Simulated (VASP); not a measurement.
Set up this calculation in VASP 6.6.1, as the native input.

```
Task                   : single point
Functional             : b88 exchange, pbe correlation
Potentials or basis    : VASP PAW PBE potentials, release 64 (Te, Mo_sv)
Cutoff                 : 500 eV
k mesh                 : 4 × 8 × 1
Occupations            : fermi-dirac, width 0.05 eV
Spin                   : no spin polarisation
Dipole correction      : no
Second try             : crashed
Further INCAR settings : ALGO = All; EDIFF = 1e-06; NBANDS = 35
```

The structure of Te2Mo lies in POSCAR:

```
Te2Mo
1.0
    6.3616090156      0.0000000000      0.0000000000
    0.0000000000      3.4804030600      0.0000000000
   -0.0857412231      0.0000000000     36.1758904685
Te Mo
4 2
Direct
    0.4292511000      0.7500000000      0.5407035800
    0.5707489000      0.2500000000      0.4592964200
    0.9208478700      0.2500000000      0.5565273200
    0.0791521300      0.7500000000      0.4434726800
    0.1813475600      0.2500000000      0.4974653700
    0.8186524400      0.7500000000      0.5025346300
```

These files were run (other wordings do the same):

INCAR

```
SYSTEM = Te2Mo
PREC = Accurate
ENCUT = 500
EDIFF = 1E-6
ISMEAR = -1
SIGMA = 0.05
LREAL = .False.
LASPH = .True.
NELM = 300
ALGO = All
ISIF = 2
LWAVE = .False.
LCHARG = .False.
GGA = LIBXC
LIBXC1 = GGA_X_B88
LIBXC2 = GGA_C_PBE
NBANDS = 35
GGA_COMPAT = .False.
ISEARCH = 1
KPAR = 4
```

KPOINTS

```
Automatic mesh
0
Gamma
  4 8 1
  0 0 0
```

Potentials or basis: VASP PAW PBE potentials, release 64 (Te, Mo_sv).

Launch:

```console
$ cat potpaw_PBE.64/Te/POTCAR potpaw_PBE.64/Mo_sv/POTCAR > POTCAR
$ mpirun -np 4 vasp_std > vasp.out
```

It gave:

```
Largest force          : 0.243 eV/Å
Band gap on the k mesh : zero (bands 26 and 27 overlap by 0.17 eV)
```

Caveat: there is no dipole correction, which matters where the two faces differ; the PAW data sets were made with another functional, which shifts forces and pressure a little; spin-orbit coupling is left out, which moves the levels of the heavy elements.

Run time: 31 min on 4 MPI ranks on Intel(R) Xeon(R) Platinum 8259CL CPU @ 2.50GHz (Skylake/Cascade Lake) (shared host), peak memory 1.2 GiB a rank.
